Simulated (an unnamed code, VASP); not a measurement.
One calculation of Ca3Si, two programs

```
CELL_PARAMETERS angstrom
4.82330 0.00000 0.00000
0.00000 4.82330 0.00000
0.00000 0.00000 4.82330
ATOMIC_POSITIONS crystal
Ca 0.00000 0.50000 0.50000
Ca 0.50000 0.00000 0.50000
Ca 0.50000 0.50000 0.00000
Si 0.00000 0.00000 0.00000
```

Alike in both runs: functional PBE; k mesh 4 × 4 × 4; occupations gaussian, width 0.1 eV; no spin polarisation.

The unnamed code relaxed the structure, and its values are those at the end. VASP's run is a single point on that final structure, the one shown.

|  | VASP | unnamed code |
| --- | --- | --- |
| version | VASP 6.6.1 | unnamed code |
| potentials or method | VASP PAW PBE potentials, release 64 (Ca_sv, Si) | scalar-relativistic, plane waves, PAW |
| plane-wave cutoff (eV) | 520 | 420 |
| valence electrons in the cell | 34 | 34 |

|  | VASP | unnamed code | unnamed code less VASP |
| --- | --- | --- | --- |
| gap on the k mesh at the Fermi level (eV) | none | none | - |
| pressure (GPa) | 0.2 | 0.2 | -0.05 |

A gap of «none» marks a metal or a gap that the smearing closes. With one functional, cell and mesh, what is left measures potentials, basis and numerics.

Run times:

|  | unnamed code | VASP |
| --- | --- | --- |
| wall time | 3.9 s | not given |
| run on | 1 thread | 1 core |
| processor | Intel Xeon 6975P-C (Granite Rapids) | Intel Xeon 6975P-C (Granite Rapids) |
| launch command | `dft run input.yaml --threads 1 --pin off --max-ram 2560MiB --backend cpu --events-out ev --progress --plain --runs-dir out` | `mpirun -np 1 vasp_std > vasp.out` |

Each run was timed once on a shared host, so it is rough. The unnamed code's time covers its whole relaxation, of 3 steps. The unnamed code was a development build. These times show the scale of the cost.
